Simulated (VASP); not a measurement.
# BaAg2As2 (I4/mmm) in VASP: further runs, part 2 of 2

VASP 6.6.1. The steps go on from the part before.

### Step 4. Single point, PBE (biaxial strain in the a-b plane: -3.0 %, then relaxed in part)

File INCAR:

```
ALGO = Fast
EDIFF = 1E-6
ENCUT = 520
GGA = PE
ISIF = 2
ISMEAR = 0
LASPH = T
LCHARG = T
LELF = T
LREAL = F
LVHAR = T
LWAVE = F
NBANDS = 53
NELM = 60
PREC = Accurate
SIGMA = 0.1
```

File KPOINTS:

```
k-points
0
Gamma
  8 8 4
```

File POSCAR:

```
BaAg2As2
1.0
    4.4464594116      0.0000000000      0.0000000000
    0.0000000000      4.4464594116      0.0000000000
    0.0000000000      0.0000000000     11.8338753487
Ba Ag As
2 4 4
Direct
    0.0000000000      0.0000000000      0.0000000000
    0.5000000000      0.5000000000      0.5000000000
    0.0000000000      0.5000000000      0.2500000000
    0.5000000000      0.0000000000      0.2500000000
    0.5000000000      0.0000000000      0.7500000000
    0.0000000000      0.5000000000      0.7500000000
    0.0000000000      0.0000000000      0.3853005670
    0.5000000000      0.5000000000      0.1146994330
    0.5000000000      0.5000000000      0.8853005670
    0.0000000000      0.0000000000      0.6146994330
```

Potentials or basis: VASP PAW PBE potentials, release 64 (Ba_sv, Ag, As).

Command:

```console
$ cat potpaw_PBE.64/Ba_sv/POTCAR potpaw_PBE.64/Ag/POTCAR potpaw_PBE.64/As/POTCAR > POTCAR
$ mpirun -np 1 vasp_std > vasp.out
```

OUTCAR:

```text
EDIFF = 1E-6
   ENCUT = 520
   GGA = PE
   ISIF = 2
   ISMEAR = 0
   LASPH = T
   LREAL = F
   NELM = 60
   PREC = Accurate

 ion  position               nearest neighbor table
   1  0.000  0.000  0.000-   8 3.42   9 3.42   8 3.42   9 3.42   8 3.42   9 3.42   8 3.42   9 3.42
                             5 3.70   6 3.70   4 3.70   5 3.70   3 3.70   4 3.70   3 3.70   6 3.70
   2  0.500  0.500  0.500-   7 3.42  10 3.42   7 3.42  10 3.42   7 3.42  10 3.42   7 3.42  10 3.42
                             5 3.70   6 3.70   3 3.70   6 3.70   3 3.70   4 3.70   4 3.70   5 3.70
   3  0.000  0.500  0.250-   7 2.74   8 2.74   7 2.74   8 2.74   4 3.14   4 3.14   4 3.14   4 3.14
                             2 3.70   1 3.70   2 3.70   1 3.70
   4  0.500  0.000  0.250-   7 2.74   8 2.74   8 2.74   7 2.74   3 3.14   3 3.14   3 3.14   3 3.14
                             1 3.70   2 3.70   2 3.70   1 3.70
   5  0.500  0.000  0.750-   9 2.74  10 2.74   9 2.74  10 2.74   6 3.14   6 3.14   6 3.14   6 3.14
                             1 3.70   2 3.70   2 3.70   1 3.70
   6  0.000  0.500  0.750-   9 2.74  10 2.74  10 2.74   9 2.74   5 3.14   5 3.14   5 3.14   5 3.14
                             2 3.70   1 3.70   2 3.70   1 3.70
   7  0.000  0.000  0.385-  10 2.71   4 2.74   3 2.74   3 2.74   4 2.74   2 3.42   2 3.42   2 3.42
                             2 3.42
   8  0.500  0.500  0.115-   9 2.71   4 2.74   3 2.74   4 2.74   3 2.74   1 3.42   1 3.42   1 3.42
                             1 3.42
   9  0.500  0.500  0.885-   8 2.71   6 2.74   5 2.74   5 2.74   6 2.74   1 3.42   1 3.42   1 3.42
                             1 3.42
  10  0.000  0.000  0.615-   7 2.71   6 2.74   5 2.74   6 2.74   5 2.74   2 3.42   2 3.42   2 3.42
                             2 3.42

  LATTYP: Found a simple tetragonal cell.
 ALAT       =     4.4464594116
 C/A-ratio  =     2.6614153539

  Lattice vectors:

 A1 = (   4.4464594116,   0.0000000000,   0.0000000000)
 A2 = (   0.0000000000,   4.4464594116,   0.0000000000)
 A3 = (   0.0000000000,   0.0000000000,  11.8338753487)

Analysis of symmetry for initial positions (statically):
=====================================================================
 Subroutine PRICEL returns following result:

  LATTYP: Found a body centered tetragonal cell.
 ALAT       =     4.4464594116
 C/A-ratio  =     2.6614153539

  Lattice vectors:

 A1 = (  -2.2232297058,   2.2232297058,   5.9169376744)
 A2 = (   2.2232297058,  -2.2232297058,   5.9169376743)
 A3 = (   2.2232297058,   2.2232297058,  -5.9169376744)

   2 primitive cells build up your supercell.

 Routine SETGRP: Setting up the symmetry group for a
 simple tetragonal supercell.

 Subroutine GETGRP returns: Found 16 space group operations
 (whereof 16 operations were pure point group operations)
 out of a pool of 16 trial point group operations.

The static configuration has the point symmetry D_4h.

Analysis of symmetry for dynamics (positions and initial velocities):
=====================================================================
 Subroutine PRICEL returns following result:

  LATTYP: Found a body centered tetragonal cell.
 ALAT       =     4.4464594116
 C/A-ratio  =     2.6614153539

  Lattice vectors:

 A1 = (  -2.2232297058,   2.2232297058,   5.9169376744)
 A2 = (   2.2232297058,  -2.2232297058,   5.9169376743)
[... 78 lines left out ...]
  0.500000  0.000000  0.000000      2.000000
  0.125000  0.125000  0.000000      4.000000
[... 16 lines left out ...]
  0.375000  0.125000  0.250000     16.000000
  0.500000  0.125000  0.250000      8.000000
 [... further k-points ...]
   k-points           NKPTS =     45   k-points in BZ     NKDIM =     45   number of bands    NBANDS=     53
   number of dos      NEDOS =    301   number of ions     NIONS =     10
   total plane-waves  NPLWV = 116640
   dimension x,y,z NGX =    36 NGY =   36 NGZ =   90
   dimension x,y,z NGXF=    72 NGYF=   72 NGZF=  180
   ions per type =               2   4   4
   NGX,Y,Z   is equivalent  to a cutoff of  13.46, 13.46, 12.64 a.u.
   NGXF,Y,Z  is equivalent  to a cutoff of  26.92, 26.92, 25.29 a.u.
 SYSTEM =  unknown system
   PREC   = accura    normal or accurate (medium, high low for compatibility)
   ISTART =      0    job   : 0-new  1-cont  2-samecut
   ICHARG =      2    charge: 1-file 2-atom 10-const
   ISPIN  =      1    spin polarized calculation?
   LNONCOLLINEAR =      F non collinear calculations
   LSORBIT =      F    spin-orbit coupling
   LASPH  =      T    aspherical Exc in radial PAW
   ENCUT  =  520.0 eV  38.22 Ry    6.18 a.u.   8.27  8.27 22.00*2*pi/ulx,y,z
   NELM   =     60;   NELMIN=  2; NELMDL= -5     # of ELM steps
   EDIFF  = 0.1E-05   stopping-criterion for ELM
   LREAL  =      F    real-space projection
   EDIFFG = 0.1E-04   stopping-criterion for IOM
   NSW    =      0    number of steps for IOM
   IBRION =     -1    ionic relax: 0-MD 1-quasi-New 2-CG
   NFREE  =      0    steps in history (QN), initial steepest desc. (CG)
   ISIF   =      2    stress and relaxation
   ISYM   =      2    0-nonsym 1-usesym 2-fastsym
   POTIM  = 0.5000    time-step for ionic-motion
   TEBEG  =    0.0;   TEEND  =   0.0 temperature during run
   PSTRESS=    0.0 pullay stress
   NELECT =      84.0000    total number of electrons
   NUPDOWN=      -1.0000    fix difference up-down
   EMIN   =  10.00;   EMAX   =-10.00  energy-range for DOS
   EFERMI =   0.00;   METHOD = LEGACY
   ISMEAR =     0;   SIGMA  =   0.10  broadening in eV -4-tet -1-fermi 0-gaus
   EFERMI_NEDOS =   21; number of points for ismear=-14 and -15
   IALGO  =     68    algorithm
   IMIX   =      4    mixing-type and parameters
     AMIX     =   0.40;   BMIX     =  1.00
     AMIX_MAG =   1.60;   BMIX_MAG =  1.00
  volume/ion in A,a.u.               =      23.40       157.89
  Fermi-wavevector in a.u.,A,eV,Ry     =   1.163544  2.198779 18.420030  1.353834
  Thomas-Fermi vector in A             =   2.300092
   LORBIT       =      0    0 simple, 1 ext, 2 COOP (PROOUT), +10 PAW based schemes
   GGA     = PE    functional components
   LHFCALC =     F    Hartree Fock is set to
   AEXX    =    0.0000 exact exchange contribution
   IVDW    =     0    specifies the selected vdW correction
   LEPSILON=     F    determine dielectric tensor
   LRPA    =     F    only Hartree local field effects (RPA)
 non-spin polarized calculation
 RMM-DIIS sequential band-by-band and
 Gauss-broadening in eV      SIGMA  =   0.10
  energy-cutoff  :      520.00
  volume of cell :      233.97
 maximum number of plane-waves:      6356
 NGX is ok and might be reduce to    36

 number of electron      84.0000019 magnetization

 Free energy of the ion-electron system (eV)
  ---------------------------------------------------
  ext. energy  EPLUGINS =         0.00000000
  ---------------------------------------------------
  free energy    TOTEN  =       -38.18206750 eV

  energy without entropy =      -38.16121012  energy(sigma->0) =      -38.17163881

 E-fermi :   5.4295     XC(G=0): -10.2896

 val. band max:        5.4081709730   @ k =   0.5000   0.1250   0.5000
 cond. band min:       5.4321132798   @ k =   0.3750   0.2500   0.5000
 fundamental gap:      0.0239423069
 Fermi energy:         5.4294810273

 k-point     1 :       0.0000    0.0000    0.0000
  band No.  band energies     occupation
      1     -22.3218      2.00000
      2     -22.3212      2.00000
      3      -7.8720      2.00000
      4      -7.7453      2.00000
      5      -7.5226      2.00000
      6      -7.5226      2.00000
[... 1333 lines left out ...]
     52       9.1375      0.00000
     53      10.0153      0.00000

 [... further k-points ...]
[... 5 lines left out ...]
  --------------------------------------------------------------------------------------
  -------------------------------------------------------------------------------------
  Total        3.5591504      3.5591504      0.4385878      0.0000000      0.0000000      0.0000000
  in kB       24.3725664     24.3725664      3.0033883      0.0000000      0.0000000      0.0000000
  external PRESSURE =      17.2495070 kB  Pullay stress =       0.0000000 kB

 VOLUME and BASIS-vectors are now :
 -----------------------------------------------------------------------------
  energy-cutoff  :      520.00
  volume of cell :      233.97
      direct lattice vectors                 reciprocal lattice vectors
     4.446459412  0.000000000  0.000000000     0.224898039  0.000000000  0.000000000
     0.000000000  4.446459412  0.000000000     0.000000000  0.224898039  0.000000000
     0.000000000  0.000000000 11.833875349     0.000000000  0.000000000  0.084503172

 POSITION                                       TOTAL-FORCE (eV/Angst)
 -----------------------------------------------------------------------------------
      0.00000      0.00000      0.00000        -0.000000      0.000000      0.000000
      2.22323      2.22323      5.91694         0.000000      0.000000      0.000000
      0.00000      2.22323      2.95847        -0.000000     -0.000000      0.000000
      2.22323      0.00000      2.95847        -0.000000     -0.000000      0.000000
      2.22323      0.00000      8.87541         0.000000     -0.000000      0.000000
      0.00000      2.22323      8.87541        -0.000000     -0.000000      0.000000
      0.00000      0.00000      4.55960        -0.000000      0.000000     -0.029430
      2.22323      2.22323      1.35734        -0.000000      0.000000      0.029430
      2.22323      2.22323     10.47654        -0.000000     -0.000000     -0.029430
      0.00000      0.00000      7.27428        -0.000000      0.000000      0.029430
 -----------------------------------------------------------------------------------
    total drift:                                0.000000     -0.000000      0.000000

  FREE ENERGIE OF THE ION-ELECTRON SYSTEM (eV)
  ---------------------------------------------------
  free  energy   TOTEN  =       -38.1820674972 eV

  energy  without entropy=      -38.1612101188  energy(sigma->0) =      -38.17163881
```

Wall time 6.2 min (1 thread of Intel Xeon 6975P-C (Granite Rapids), shared host); peak memory 0.65 GiB.

Results:

```
Free energy            : -38.1821 eV
Pressure               : 1.7 GPa
Largest force          : 0.029 eV/Å
Band gap on the k mesh : zero (bands 42 and 43 overlap by 1.04 eV)
```

Forces in eV/Å, atoms in the order of the input:
```
Ba   0.000  0.000  0.000
Ba   0.000  0.000  0.000
Ag   0.000  0.000  0.000
Ag   0.000  0.000  0.000
Ag   0.000  0.000  0.000
Ag   0.000  0.000  0.000
As   0.000  0.000 -0.029
As   0.000  0.000  0.029
As   0.000  0.000 -0.029
As   0.000  0.000  0.029
```

Stress tensor (GPa, compression positive):
```
2.44 0.00 0.00
0.00 2.44 0.00
0.00 0.00 0.30
```

Caveat: the cell differs from its parent crystal (biaxial strain in the a-b plane: -3.0 %, then relaxed in part); spin-orbit coupling is left out, which moves the levels of the heavy elements.

### Step 5. Single point, PBE (biaxial strain in the a-b plane: -1.5 %)

File INCAR:

```
ALGO = Fast ; EDIFF = 1E-6
ENCUT = 520 ; GGA = PE
ISIF = 2 ; ISMEAR = 0
LASPH = T ; LCHARG = F
LREAL = F ; LWAVE = F
NBANDS = 53 ; NELM = 100
PREC = Accurate ; SIGMA = 0.1
```

KPOINTS is that of step 4.

File POSCAR:

```
BaAg2As2
1.0
    4.5152190932      0.0000000000      0.0000000000
    0.0000000000      4.5152190932      0.0000000000
    0.0000000000      0.0000000000     11.5129504582
Ba Ag As
2 4 4
Direct
    0.0000000000      0.0000000000      0.0000000000
    0.5000000000      0.5000000000      0.5000000000
    0.0000000000      0.5000000000      0.2500000000
    0.5000000000      0.0000000000      0.2500000000
    0.5000000000      0.0000000000      0.7500000000
    0.0000000000      0.5000000000      0.7500000000
    0.0000000000      0.0000000000      0.3842160930
    0.5000000000      0.5000000000      0.1157839070
    0.5000000000      0.5000000000      0.8842160930
    0.0000000000      0.0000000000      0.6157839070
```

Command:

```console
$ cat potpaw_PBE.64/Ba_sv/POTCAR potpaw_PBE.64/Ag/POTCAR potpaw_PBE.64/As/POTCAR > POTCAR
$ mpirun -np 1 vasp_std > vasp.out
```

Run time: 7.4 min. Hardware: 1 thread of Intel Xeon 6975P-C (Granite Rapids), shared host; peak memory 0.65 GiB.

Results (log left out):

```yaml
Free_energy: -38.2474 eV
Pressure: 1.6 GPa
Largest_force: 0.028 eV/Å
Band_gap_on_the_k_mesh: zero (bands 42 and 43 overlap by 0.96 eV)
```

Forces on the atoms (eV/Å):
```
Ba   0.000  0.000  0.000
Ba   0.000  0.000  0.000
Ag   0.000  0.000  0.000
Ag   0.000  0.000  0.000
Ag   0.000  0.000  0.000
Ag   0.000  0.000  0.000
As   0.000  0.000  0.028
As   0.000  0.000 -0.028
As   0.000  0.000  0.028
As   0.000  0.000 -0.028
```

Stress tensor (GPa, compression positive):
```
1.81 0.00 0.00
0.00 1.81 0.00
0.00 0.00 1.12
```

Levels at points of the mesh, in eV from the Fermi level:
```
           k point  band 40  band 41  band 42  band 43  band 44  band 45
(0.00, 0.00, 0.00)    -0.54    -0.54     0.27     0.28     0.64     0.64
(0.50, 0.00, 0.00)    -1.74     0.02     0.02     1.32     1.32     1.57
(0.50, 0.50, 0.00)    -2.27    -2.22    -2.22    -0.02    -0.02     2.56
(0.00, 0.00, 0.50)     0.02     0.02     0.02     0.27     0.27     0.52
(0.50, 0.00, 0.50)    -1.07    -0.20    -0.20     0.10     0.10     1.77
(0.50, 0.50, 0.50)    -2.25    -2.25    -2.25    -0.42    -0.42     3.75
```

Caveat: the cell differs from its parent crystal (biaxial strain in the a-b plane: -1.5 %); spin-orbit coupling is left out, which moves the levels of the heavy elements.

### Step 6. Overview

| cell | k mesh | further INCAR settings | gap on the mesh (eV) | pressure (GPa) | largest force (eV/Å) |
| --- | --- | --- | --- | --- | --- |
| a = 6.438 Å, angles 139.2, 139.2, 59.0°, 5 atoms, atomic positions A | 12 × 12 × 12 | ALGO = Fast; EDIFF = 1e-06; NBANDS = 29 | none | 4.5 | 0.04 |
| a = 6.499 Å, angles 139.2, 139.2, 59.1°, 5 atoms, atomic positions B | 12 × 12 × 12 | ALGO = Fast; EDIFF = 1e-06; NBANDS = 29 | none | 2.3 | 0.03 |
| a = 4.446, b = 4.446, c = 11.834 Å, 10 atoms, atomic positions C | 8 × 8 × 4 | ALGO = Fast; EDIFF = 1e-06; NBANDS = 53 | none | 1.7 | 0.03 |
| a = 4.515, b = 4.515, c = 11.513 Å, 10 atoms, atomic positions D | 8 × 8 × 4 | ALGO = Fast; EDIFF = 1e-06; NBANDS = 53 | none | 1.6 | 0.03 |

Alike in all rows: task single point; level PBE; potentials or basis VASP PAW PBE potentials, release 64 (Ba_sv, Ag, As); no spin polarisation; cutoff (eV) 520; smearing gaussian 0.1 eV.

Caveats: spin-orbit coupling is left out, which moves the levels of the heavy elements; the cell stands under pressure (at least some runs).

Absolute energies hang on the potentials; compare differences alone.

The gap in the log of VASP goes by the Fermi energy; the results here count the filled bands.